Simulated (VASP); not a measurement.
# Ca (Pm-3m) in VASP: single point with LDA

Aim: the single point of Ca with LDA.

All numbers are computed with VASP 6.6.1; they aren't measurements. Logs are shortened: lines on timing, memory, paths and dates and some standing lists are left out, and cuts for length are marked.

## (1) The cell of the first run

It takes space group Pm-3m (No. 221, cubic). The conventional cell has a = 4.888 Å, b = 4.888 Å, c = 4.888 Å, α = 90.00°, β = 90.00°, γ = 90.00°. Within 4.5 Å of Ca (site symmetry 4/mmm) lie 8 Ca at 3.46 Å.

This isn't the form of Ca at room conditions, which is fcc.

## (2) Single point, LDA

Contents of INCAR:

```
PREC     = Accurate       # precision mode
ENCUT    = 500            # plane-wave cutoff, eV
EDIFF    = 1E-6           # SCF threshold, eV
ISMEAR   = -1             # smearing method
SIGMA    = 0.1            # smearing width, eV
LREAL    = F              # projectors in reciprocal space
LASPH    = T              # aspherical terms in the spheres
NELM     = 120            # most SCF steps
ALGO     = Normal         # electronic algorithm
ISIF     = 2              # what is computed and relaxed
LWAVE    = F              # write WAVECAR
LCHARG   = F              # write CHGCAR
GGA      = CA             # functional
NBANDS   = 22             # bands
GGA_COMPAT= F
```

Contents of KPOINTS:

```
regular mesh
0
Gamma
  5 5 5
```

Contents of POSCAR:

```
Ca
1.0
    4.8884000000      0.0000000000      0.0000000000
    0.0000000000      4.8884000000      0.0000000000
    0.0000000000      0.0000000000      4.8884000000
Ca
3
Direct
    0.0000000000      0.5000000000      0.5000000000
    0.5000000000      0.0000000000      0.5000000000
    0.5000000000      0.5000000000      0.0000000000
```

Potentials or basis: VASP PAW LDA potentials, release 64 (Ca_sv).

Command:

```
$ cat potpaw_LDA.64/Ca_sv/POTCAR > POTCAR
$ mpirun -np 1 vasp_std > vasp.out
```

OUTCAR:

```text
PREC = Accurate
   ENCUT = 500
   EDIFF = 1E-6
   ISMEAR = -1
   LREAL = F
   LASPH = T
   NELM = 120
   ISIF = 2
   GGA = CA

 ion  position               nearest neighbor table
   1  0.000  0.500  0.500-
   2  0.500  0.000  0.500-
   3  0.500  0.500  0.000-

  LATTYP: Found a simple cubic cell.
 ALAT       =     4.8884000000

  Lattice vectors:

 A1 = (   4.8884000000,   0.0000000000,   0.0000000000)
 A2 = (   0.0000000000,   4.8884000000,   0.0000000000)
 A3 = (   0.0000000000,   0.0000000000,   4.8884000000)

Analysis of symmetry for initial positions (statically):
=====================================================================
 Subroutine PRICEL returns:
 Original cell was already a primitive cell.

 Routine SETGRP: Setting up the symmetry group for a
 simple cubic supercell.

 Subroutine GETGRP returns: Found 48 space group operations
 (whereof 48 operations were pure point group operations)
 out of a pool of 48 trial point group operations.

The static configuration has the point symmetry O_h .

Analysis of symmetry for dynamics (positions and initial velocities):
=====================================================================
 Subroutine PRICEL returns:
 Original cell was already a primitive cell.

 Routine SETGRP: Setting up the symmetry group for a
 simple cubic supercell.

 Subroutine GETGRP returns: Found 48 space group operations
 (whereof 48 operations were pure point group operations)
 out of a pool of 48 trial point group operations.

The dynamic configuration has the point symmetry O_h .

 Subroutine INISYM returns: Found 48 space group operations
 (whereof 48 operations are pure point group operations),
 and found     1 'primitive' translations

----------------------------------------------------------------------------------------

                                     Primitive cell

  volume of cell :     116.8154

  direct lattice vectors                    reciprocal lattice vectors
     4.888400000  0.000000000  0.000000000     0.204565911  0.000000000  0.000000000
     0.000000000  4.888400000  0.000000000     0.000000000  0.204565911  0.000000000
     0.000000000  0.000000000  4.888400000     0.000000000  0.000000000  0.204565911

  length of vectors
     4.888400000  4.888400000  4.888400000     0.204565911  0.204565911  0.204565911

  position of ions in fractional coordinates (direct lattice)
     0.000000000  0.500000000  0.500000000
     0.500000000  0.000000000  0.500000000
     0.500000000  0.500000000  0.000000000

  ion indices of the primitive-cell ions
   primitive index   ion index
                 1           1
                 2           2
                 3           3

----------------------------------------------------------------------------------------

 KPOINTS: regular mesh

Automatic generation of k-mesh.
 Grid dimensions read from file:
 generate k-points for:    5    5    5

 Generating k-lattice:

  Cartesian coordinates                     Fractional coordinates (reciprocal lattice)
     0.040913182  0.000000000  0.000000000     0.200000000  0.000000000  0.000000000
     0.000000000  0.040913182  0.000000000     0.000000000  0.200000000  0.000000000
     0.000000000  0.000000000  0.040913182     0.000000000  0.000000000  0.200000000

  Length of vectors
     0.040913182  0.040913182  0.040913182

  Shift w.r.t. Gamma in fractional coordinates (k-lattice)
     0.000000000  0.000000000  0.000000000

 Subroutine IBZKPT returns following result:
 ===========================================

 Found     10 irreducible k-points:

 Following reciprocal coordinates:
            Coordinates               Weight
  0.000000  0.000000  0.000000      1.000000
  0.200000  0.000000  0.000000      6.000000
  0.400000  0.000000  0.000000      6.000000
  0.200000  0.200000  0.000000     12.000000
  0.400000  0.200000  0.000000     24.000000
  0.400000  0.400000  0.000000     12.000000
  0.200000  0.200000  0.200000      8.000000
  0.400000  0.200000  0.200000     24.000000
  0.400000  0.400000  0.200000     24.000000
  0.400000  0.400000  0.400000      8.000000
   k-points           NKPTS =     10   k-points in BZ     NKDIM =     10   number of bands    NBANDS=     22
   number of dos      NEDOS =    301   number of ions     NIONS =      3
   total plane-waves  NPLWV =  46656
   dimension x,y,z NGX =    36 NGY =   36 NGZ =   36
   dimension x,y,z NGXF=    72 NGYF=   72 NGZF=   72
   ions per type =               3
   NGX,Y,Z   is equivalent  to a cutoff of  12.24, 12.24, 12.24 a.u.
   NGXF,Y,Z  is equivalent  to a cutoff of  24.49, 24.49, 24.49 a.u.
 SYSTEM =  unknown system
   PREC   = accura    normal or accurate (medium, high low for compatibility)
   ISTART =      0    job   : 0-new  1-cont  2-samecut
   ICHARG =      2    charge: 1-file 2-atom 10-const
   ISPIN  =      1    spin polarized calculation?
   LNONCOLLINEAR =      F non collinear calculations
   LSORBIT =      F    spin-orbit coupling
   LASPH  =      T    aspherical Exc in radial PAW
   ENCUT  =  500.0 eV  36.75 Ry    6.06 a.u.   8.91  8.91  8.91*2*pi/ulx,y,z
   NELM   =    120;   NELMIN=  2; NELMDL= -5     # of ELM steps
   EDIFF  = 0.1E-05   stopping-criterion for ELM
   LREAL  =      F    real-space projection
   EDIFFG = 0.1E-04   stopping-criterion for IOM
   NSW    =      0    number of steps for IOM
   IBRION =     -1    ionic relax: 0-MD 1-quasi-New 2-CG
   NFREE  =      0    steps in history (QN), initial steepest desc. (CG)
   ISIF   =      2    stress and relaxation
   ISYM   =      2    0-nonsym 1-usesym 2-fastsym
   POTIM  = 0.5000    time-step for ionic-motion
   TEBEG  =    0.0;   TEEND  =   0.0 temperature during run
   PSTRESS=    0.0 pullay stress
   NELECT =      30.0000    total number of electrons
   NUPDOWN=      -1.0000    fix difference up-down
   EMIN   =  10.00;   EMAX   =-10.00  energy-range for DOS
   EFERMI =   0.00;   METHOD = LEGACY
   ISMEAR =    -1;   SIGMA  =   0.10  broadening in eV -4-tet -1-fermi 0-gaus
   EFERMI_NEDOS =   21; number of points for ismear=-14 and -15
   IALGO  =     38    algorithm
   IMIX   =      4    mixing-type and parameters
     AMIX     =   0.40;   BMIX     =  1.00
     AMIX_MAG =   1.60;   BMIX_MAG =  1.00
  volume/ion in A,a.u.               =      38.94       262.77
  Fermi-wavevector in a.u.,A,eV,Ry     =   1.040595  1.966440 14.732912  1.082839
  Thomas-Fermi vector in A             =   2.175178
   LORBIT       =      0    0 simple, 1 ext, 2 COOP (PROOUT), +10 PAW based schemes
   GGA     = CA    functional components
   LHFCALC =     F    Hartree Fock is set to
   AEXX    =    0.0000 exact exchange contribution
   IVDW    =     0    specifies the selected vdW correction
   LEPSILON=     F    determine dielectric tensor
   LRPA    =     F    only Hartree local field effects (RPA)
 non-spin polarized calculation
  energy-cutoff  :      500.00
  volume of cell :      116.82
 maximum number of plane-waves:      2986
 NGX is ok and might be reduce to    36
   NGX = 17   NGY = 17   NGZ = 17

 number of electron      30.0000014 magnetization

 Free energy of the ion-electron system (eV)
  ---------------------------------------------------
  ext. energy  EPLUGINS =         0.00000000
  ---------------------------------------------------
  free energy    TOTEN  =        -5.33712077 eV

  energy without entropy =       -5.19766150  energy(sigma->0) =       -5.26739113

 E-fermi :   1.9725     XC(G=0):  -8.1331

 val. band max:        1.9356855586   @ k =   0.4000   0.4000   0.2000
 cond. band min:       1.9795584134   @ k =   0.4000   0.4000   0.0000
 fundamental gap:      0.0438728547
 Fermi energy:         1.9725041109

 k-point     1 :       0.0000    0.0000    0.0000
  band No.  band energies     occupation
      1     -39.3661      2.00000
      2     -39.2945      2.00000
      3     -39.2945      2.00000
      4     -20.8120      2.00000
      5     -20.8120      2.00000
      6     -20.8120      2.00000
[... 14 lines left out ...]
     21       4.4384      0.00000
     22       4.4384      0.00000

 k-point     2 :       0.2000    0.0000    0.0000
  band No.  band energies     occupation
      1     -39.3601      2.00000
      2     -39.3005      2.00000
      3     -39.2944      2.00000
      4     -20.7946      2.00000
      5     -20.7946      2.00000
      6     -20.7853      2.00000
[... 14 lines left out ...]
     21       4.0904      0.00000
     22       4.2262      0.00000

 k-point     3 :       0.4000    0.0000    0.0000
  band No.  band energies     occupation
      1     -39.3461      2.00000
      2     -39.3144      2.00000
      3     -39.2943      2.00000
      4     -20.7580      2.00000
      5     -20.7580      2.00000
      6     -20.7159      2.00000
[... 14 lines left out ...]
     21       3.6186      0.00000
     22       4.2855      0.00000

 k-point     4 :       0.2000    0.2000    0.0000
  band No.  band energies     occupation
      1     -39.3545      2.00000
      2     -39.3027      2.00000
      3     -39.2977      2.00000
      4     -20.8046      2.00000
      5     -20.7766      2.00000
      6     -20.7425      2.00000
[... 14 lines left out ...]
     21       3.8309      0.00000
     22       4.1429      0.00000

 k-point     5 :       0.4000    0.2000    0.0000
  band No.  band energies     occupation
      1     -39.3414      2.00000
      2     -39.3144      2.00000
      3     -39.2988      2.00000
      4     -20.7770      2.00000
      5     -20.7379      2.00000
      6     -20.7221      2.00000
[... 14 lines left out ...]
     21       3.5871      0.00000
     22       4.3394      0.00000

 k-point     6 :       0.4000    0.4000    0.0000
  band No.  band energies     occupation
      1     -39.3298      2.00000
      2     -39.3158      2.00000
      3     -39.3088      2.00000
      4     -20.7920      2.00000
      5     -20.7587      2.00000
      6     -20.6899      2.00000
[... 14 lines left out ...]
     21       3.7075      0.00000
     22       4.1261      0.00000

 k-point     7 :       0.2000    0.2000    0.2000
  band No.  band energies     occupation
      1     -39.3495      2.00000
      2     -39.3026      2.00000
      3     -39.3026      2.00000
      4     -20.8244      2.00000
      5     -20.7384      2.00000
      6     -20.7384      2.00000
[... 14 lines left out ...]
     21       3.7917      0.00000
     22       3.7917      0.00000

 k-point     8 :       0.4000    0.2000    0.2000
  band No.  band energies     occupation
      1     -39.3375      2.00000
      2     -39.3145      2.00000
      3     -39.3025      2.00000
      4     -20.8121      2.00000
      5     -20.7386      2.00000
      6     -20.7321      2.00000
[... 14 lines left out ...]
     21       3.7138      0.00000
     22       3.8607      0.00000

 k-point     9 :       0.4000    0.4000    0.2000
  band No.  band energies     occupation
      1     -39.3277      2.00000
      2     -39.3158      2.00000
      3     -39.3107      2.00000
      4     -20.8302      2.00000
      5     -20.7834      2.00000
      6     -20.7363      2.00000
[... 14 lines left out ...]
     21       3.9423      0.00000
     22       4.0018      0.00000

 k-point    10 :       0.4000    0.4000    0.4000
  band No.  band energies     occupation
      1     -39.3225      2.00000
      2     -39.3156      2.00000
      3     -39.3156      2.00000
      4     -20.8829      2.00000
      5     -20.7855      2.00000
      6     -20.7838      2.00000
[... 14 lines left out ...]
     21       4.1246      0.00000
     22       4.1254      0.00000

------------------------ aborting loop because EDIFF is reached ----------------------------------------

  FORCE on cell =-STRESS in cart. coord.  units (eV):
  Direction    XX          YY          ZZ          XY          YZ          ZX
  --------------------------------------------------------------------------------------
  -------------------------------------------------------------------------------------
  Total        1.8244878      1.8244878      1.8244878     -0.0000000     -0.0000000      0.0000000
  in kB       25.0236890     25.0236890     25.0236890     -0.0000000     -0.0000000      0.0000000
  external PRESSURE =      25.0236890 kB  Pullay stress =       0.0000000 kB

 VOLUME and BASIS-vectors are now :
 -----------------------------------------------------------------------------
  energy-cutoff  :      500.00
  volume of cell :      116.82
      direct lattice vectors                 reciprocal lattice vectors
     4.888400000  0.000000000  0.000000000     0.204565911  0.000000000  0.000000000
     0.000000000  4.888400000  0.000000000     0.000000000  0.204565911  0.000000000
     0.000000000  0.000000000  4.888400000     0.000000000  0.000000000  0.204565911

 POSITION                                       TOTAL-FORCE (eV/Angst)
 -----------------------------------------------------------------------------------
      0.00000      2.44420      2.44420         0.000000      0.000000      0.000000
      2.44420      0.00000      2.44420         0.000000      0.000000      0.000000
      2.44420      2.44420      0.00000         0.000000      0.000000      0.000000
 -----------------------------------------------------------------------------------
    total drift:                                0.000000      0.000000      0.000000

  FREE ENERGIE OF THE ION-ELECTRON SYSTEM (eV)
  ---------------------------------------------------
  free  energy   TOTEN  =        -5.3371207656 eV

  energy  without entropy=       -5.1976615021  energy(sigma->0) =       -5.26739113
```

Run time: 16 s. Hardware: 1 thread of Intel Xeon Platinum 8259CL at 2.50GHz (Skylake/Cascade Lake), shared host; peak memory 0.17 GiB.

What came out:

- Free energy: -5.3371 eV
- Pressure: 2.5 GPa
- Band gap on the k mesh: zero (bands 15 and 16 overlap by 0.57 eV)

Levels at points of the mesh, in eV from the Fermi level:
```tsv
k point	band 12	band 13	band 14	band 15	band 16	band 17	band 18	band 19
(0.00, 0.00, 0.00)	-22.46	-4.04	-0.89	0.15	0.15	0.68	0.68	0.68
```

The gap in the log of VASP goes by the Fermi energy; the results here count the filled bands.